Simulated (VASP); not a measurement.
# F (C2/c) in VASP: a series of runs, part 2 of 2

VASP 6.6.1.

### 3 Single point, r2SCAN

Contents of POSCAR:

```
F
1.0
    2.7500000000     -1.6400000000      0.0000000000
    2.7500000000      1.6400000000      0.0000000000
   -1.5347200000      0.0000000000      7.1163900000
F
4
Direct
    0.9680000000      0.6020000000      0.0997000000
    0.3980000000      0.0320000000      0.4003000000
    0.0320000000      0.3980000000      0.9003000000
    0.6020000000      0.9680000000      0.5997000000
```

Contents of INCAR.step1:

```
SYSTEM = F
PREC = Accurate ; ENCUT = 520
ISMEAR = 0 ; SIGMA = 0.02
LREAL = .False. ; LASPH = .True.
NELM = 80 ; NBANDS = 22
GGA = PE ; ALGO = Normal
EDIFF = 1E-4 ; LWAVE = .True.
LCHARG = .False.
```

Contents of INCAR.step2:

```
SYSTEM = F
PREC = Accurate ; ENCUT = 520
EDIFF = 1E-7 ; ISMEAR = 0
SIGMA = 0.02 ; LREAL = .False.
LASPH = .True. ; NELM = 80
ALGO = Normal ; ISIF = 2
LWAVE = .False. ; LCHARG = .False.
METAGGA = R2SCAN ; LMIXTAU = .True.
NBANDS = 22 ; ISTART = 1
```

Contents of KPOINTS:

```
regular mesh
0
Gamma
  6 6 2
  0 0 0
```

Potentials or basis: VASP PAW PBE potentials, release 64 (F).

Command:

```
cat potpaw_PBE.64/F/POTCAR > POTCAR
cp INCAR.step1 INCAR
mpirun -np 1 vasp_std > vasp.out
cp INCAR.step2 INCAR
mpirun -np 1 vasp_std > vasp.out
```

OUTCAR:

```text
SYSTEM = F
   PREC = Accurate
   ENCUT = 520
   EDIFF = 1E-7
   ISMEAR = 0
   LREAL = .False.
   LASPH = .True.
   NELM = 80
   ISIF = 2
   METAGGA = R2SCAN
   ISTART = 1

 ion  position               nearest neighbor table
   1  0.968  0.602  0.100-   3 1.49
   2  0.398  0.032  0.400-   4 1.49
   3  0.032  0.398  0.900-   1 1.49
   4  0.602  0.968  0.600-   2 1.49

  LATTYP: Found a base centered monoclinic cell.
[... 801 lines left out ...]

  FORCE on cell =-STRESS in cart. coord.  units (eV):
  Direction    XX          YY          ZZ          XY          YZ          ZX
  --------------------------------------------------------------------------------------
  -------------------------------------------------------------------------------------
  Total       -0.4166566     -1.0108665     -6.3736006      0.0000000      0.0000000     -0.3201033
  in kB      -10.3997420    -25.2312111   -159.0849706      0.0000000      0.0000000     -7.9897744
  external PRESSURE =     -64.9053079 kB  Pullay stress =       0.0000000 kB

 VOLUME and BASIS-vectors are now :
 -----------------------------------------------------------------------------
  energy-cutoff  :      520.00
  volume of cell :       64.19
      direct lattice vectors                 reciprocal lattice vectors
     2.750000000 -1.640000000  0.000000000     0.181818182 -0.304878049  0.039210892
     2.750000000  1.640000000  0.000000000     0.181818182  0.304878049  0.039210892
    -1.534720000  0.000000000  7.116390000     0.000000000  0.000000000  0.140520685

 POSITION                                       TOTAL-FORCE (eV/Angst)
 -----------------------------------------------------------------------------------
      4.16449     -0.60024      0.70950        -0.136496     -0.639679     -2.071011
      0.56815     -0.60024      2.84869         0.136496     -0.639679      2.071011
     -0.19921      0.60024      6.40689         0.136496      0.639679      2.071011
      3.39713      0.60024      4.26770        -0.136496      0.639679     -2.071011
 -----------------------------------------------------------------------------------
    total drift:                                0.000000      0.000000      0.000000

  FREE ENERGIE OF THE ION-ELECTRON SYSTEM (eV)
  ---------------------------------------------------
  free  energy   TOTEN  =       -12.2752256862 eV

  energy  without entropy=      -12.2752256862  energy(sigma->0) =      -12.27522569
```

OUTCAR.step1:

```text
SYSTEM = F
   PREC = Accurate
   ENCUT = 520
   ISMEAR = 0
   LREAL = .False.
   LASPH = .True.
[... 833 lines left out ...]
      0.56815     -0.60024      2.84869         0.114199     -0.499683      1.582227
     -0.19921      0.60024      6.40689         0.114199      0.499683      1.582227
      3.39713      0.60024      4.26770        -0.114199      0.499683     -1.582227
 -----------------------------------------------------------------------------------
    total drift:                                0.000000      0.000000      0.000000

  FREE ENERGIE OF THE ION-ELECTRON SYSTEM (eV)
  ---------------------------------------------------
  free  energy   TOTEN  =        -7.1824390135 eV

  energy  without entropy=       -7.1824390135  energy(sigma->0) =       -7.18243901
```

OSZICAR.step1:

```text
N       E                     dE             d eps       ncg     rms          rms(c)
DAV:   1     0.181594190212E+03    0.18159E+03   -0.16057E+04  1144   0.119E+03
DAV:   2    -0.180134011612E-01   -0.18161E+03   -0.17644E+03  1460   0.293E+02
DAV:   3    -0.868753943860E+01   -0.86695E+01   -0.86337E+01  1354   0.627E+01
DAV:   4    -0.874340395346E+01   -0.55865E-01   -0.55863E-01  1216   0.568E+00
DAV:   5    -0.874372395260E+01   -0.32000E-03   -0.32000E-03  1330   0.405E-01    0.111E+01
DAV:   6    -0.759126078779E+01    0.11525E+01   -0.37117E-01  1192   0.605E+00    0.627E+00
DAV:   7    -0.718400184233E+01    0.40726E+00   -0.52267E-01  1162   0.667E+00    0.601E-01
DAV:   8    -0.718219232209E+01    0.18095E-02   -0.59633E-02  1228   0.173E+00    0.103E-01
DAV:   9    -0.718234819057E+01   -0.15587E-03   -0.64547E-04  1228   0.194E-01    0.570E-02
DAV:  10    -0.718243901347E+01   -0.90823E-04   -0.86416E-05   824   0.832E-02
   1 F= -.71824390E+01 E0= -.71824390E+01  d E =-.918989E-34
```

Run time: 50 s. Hardware: 1 thread of Intel Xeon 6975P-C (Granite Rapids), shared host; peak memory 0.17 GiB.

Results:

```yaml
Free_energy: -12.2752 eV
Pressure: -6.5 GPa
Largest_force: 2.172 eV/Å
Band_gap_on_the_k_mesh: 2.73 eV
```

Forces on the atoms (eV/Å):
```
F   -0.136 -0.640 -2.071
F    0.136 -0.640  2.071
F    0.136  0.640  2.071
F   -0.136  0.640 -2.071
```

Levels at points of the mesh, in eV from the valence-band top:
```
           k point  band 11  band 12  band 13  band 14  band 15  band 16  band 17  band 18
(0.00, 0.00, 0.00)    -0.27    -0.18    -0.11     0.00     2.73     3.74    10.44    12.73
(0.50, 0.00, 0.00)    -0.52    -0.51    -0.19    -0.14     3.34     3.34    14.98    15.24
(0.50, 0.50, 0.00)    -0.69    -0.42    -0.39    -0.10     3.22     3.45    15.30    15.72
(0.00, 0.00, 0.50)    -0.21    -0.21    -0.08    -0.08     3.23     3.23    11.25    11.25
(0.50, 0.00, 0.50)    -0.63    -0.35    -0.29     0.00     3.15     3.49    15.27    15.34
(0.50, 0.50, 0.50)    -0.56    -0.56    -0.28    -0.28     3.36     3.36    15.28    15.28
```

Caveat: the k points lie up to 0.44 Å⁻¹ apart; the PAW data sets were made with another functional, which shifts forces and pressure a little. A k mesh can miss the band edges.

### 4 Single point, r2SCAN

POSCAR is that of step 3.

Contents of INCAR.step1:

```
SYSTEM = F
ALGO = Normal
EDIFF = 1E-4
ENCUT = 520
GGA = PE
ISMEAR = 0
LASPH = .True.
LCHARG = .False.
LREAL = .False.
LWAVE = .True.
NBANDS = 22
NELM = 60
PREC = Accurate
SIGMA = 0.02
```

Contents of INCAR.step2:

```
SYSTEM = F
ALGO = Normal
EDIFF = 1E-7
ENCUT = 520
ISIF = 2
ISMEAR = 0
ISTART = 1
LASPH = .True.
LCHARG = .False.
LMIXTAU = .True.
LREAL = .False.
LWAVE = .False.
METAGGA = R2SCAN
NBANDS = 22
NELM = 60
PREC = Accurate
SIGMA = 0.02
```

Contents of KPOINTS:

```
Automatic mesh
0
Gamma
  6 6 2
  0.5 0.5 0.5
```

Command:

```
cat potpaw_PBE.64/F/POTCAR > POTCAR
cp INCAR.step1 INCAR
mpirun -np 1 vasp_std > vasp.out
cp INCAR.step2 INCAR
mpirun -np 1 vasp_std > vasp.out
```

Wall time 44 s (1 thread of Intel Xeon 6975P-C (Granite Rapids), shared host); peak memory 0.17 GiB.

The run converged. Its results:

```
Free energy            : -12.2754 eV
Pressure               : -6.5 GPa
Largest force          : 2.172 eV/Å
Band gap on the k mesh : 2.88 eV
```

Forces on the atoms (eV/Å):
```
F   -0.137 -0.640 -2.071
F    0.137 -0.640  2.071
F    0.137  0.640  2.071
F   -0.137  0.640 -2.071
```

Stress tensor (GPa, compression positive):
```
 -1.04   0.00  -0.80
  0.00  -2.52   0.00
 -0.80   0.00 -15.91
```

Levels at points of the mesh, in eV from the valence-band top:
| k point | band 12 | band 13 | band 14 | band 15 | band 16 | band 17 |
| --- | --- | --- | --- | --- | --- | --- |
| (0.08, 0.08, 0.25) | -0.14 | -0.06 | -0.05 | 3.01 | 3.55 | 10.97 |

Caveat: the stress differs along the axes, from -16 to -1 GPa; the PAW data sets were made with another functional, which shifts forces and pressure a little; a shifted mesh leaves out Γ, where band edges can lie. A k mesh can miss the band edges.

### 5 Single point, r2SCAN

POSCAR is that of step 4.

Contents of INCAR.step1:

```
  ALGO = Normal
  EDIFF = 1E-4
  ENCUT = 520
  GGA = PE
  ISMEAR = 0
  LASPH = T
  LCHARG = F
  LREAL = F
  LWAVE = T
  NBANDS = 22
  NELM = 60
  PREC = Accurate
  SIGMA = 0.1
```

Contents of INCAR.step2:

```
  ALGO = Normal
  EDIFF = 1E-6
  ENCUT = 520
  ISIF = 2
  ISMEAR = 0
  ISTART = 1
  LASPH = T
  LCHARG = F
  LMIXTAU = T
  LREAL = F
  LWAVE = F
  METAGGA = R2SCAN
  NBANDS = 22
  NELM = 60
  PREC = Accurate
  SIGMA = 0.1
```

Contents of KPOINTS:

```
k-points
0
Gamma
  6 6 4
```

Command:

```
cat potpaw_PBE.64/F/POTCAR > POTCAR
cp INCAR.step1 INCAR
mpirun -np 1 vasp_std > vasp.out
cp INCAR.step2 INCAR
mpirun -np 1 vasp_std > vasp.out
```

Run time: 74 s. Hardware: 1 thread of Intel Xeon 6975P-C (Granite Rapids), shared host; peak memory 0.19 GiB.

It converged, with:

| Property | Result |
| --- | --- |
| Free energy | -12.2753 eV |
| Pressure | -6.5 GPa |
| Largest force | 2.172 eV/Å |
| Band gap on the k mesh | 2.73 eV |

Forces on the atoms (eV/Å):
```
F   -0.137 -0.640 -2.071
F    0.137 -0.640  2.071
F    0.137  0.640  2.071
F   -0.137  0.640 -2.071
```

Stress tensor (GPa, compression positive):
```
 -1.04   0.00  -0.80
  0.00  -2.52   0.00
 -0.80   0.00 -15.91
```

Levels at points of the mesh, in eV from the valence-band top:
```tsv
k point	band 10	band 11	band 12	band 13	band 14	band 15	band 16	band 17	band 18	band 19
(0.00, 0.00, 0.00)	-2.65	-0.27	-0.18	-0.11	0.00	2.73	3.74	10.44	12.73	13.80
(0.50, 0.00, 0.00)	-2.89	-0.52	-0.51	-0.19	-0.14	3.34	3.34	14.98	15.24	16.87
(0.50, 0.50, 0.00)	-2.80	-0.69	-0.42	-0.39	-0.10	3.22	3.45	15.30	15.72	15.97
(0.00, 0.00, 0.50)	-2.71	-0.21	-0.21	-0.08	-0.08	3.23	3.23	11.25	11.25	16.24
(0.50, 0.00, 0.50)	-2.77	-0.63	-0.35	-0.29	0.00	3.15	3.49	15.27	15.34	15.90
(0.50, 0.50, 0.50)	-2.92	-0.56	-0.56	-0.28	-0.28	3.36	3.36	15.28	15.28	16.96
```

Caveat: the stress differs along the axes, from -16 to -1 GPa; the PAW data sets were made with another functional, which shifts forces and pressure a little. r2SCAN opens gaps a little over a GGA but as a rule still falls short of measured ones.

### 6 Overview

| k mesh | smearing | gap on the mesh (eV) | pressure (GPa) | largest force (eV/Å) |
| --- | --- | --- | --- | --- |
| 4 × 4 × 2, shifted | gaussian 0.02 eV | 2.91 | -6.5 | 2.17 |
| 6 × 6 × 2 | gaussian 0.02 eV | 2.73 | -6.5 | 2.17 |
| 6 × 6 × 2, shifted | gaussian 0.02 eV | 2.88 | -6.5 | 2.17 |
| 6 × 6 × 4 | gaussian 0.1 eV | 2.73 | -6.5 | 2.17 |

Alike in all rows: task single point; level r2SCAN; potentials or basis VASP PAW PBE potentials, release 64 (F); no spin polarisation; cell as given; cutoff (eV) 520.

Caveats: some runs use coarse meshes; the PAW data sets were made with another functional, which shifts forces and pressure a little; a shifted mesh leaves out Γ, where band edges can lie (at least some runs); the stress differs along the axes, from -16 to -1 GPa (at least some runs).

Absolute energies hang on the potentials; compare differences alone.
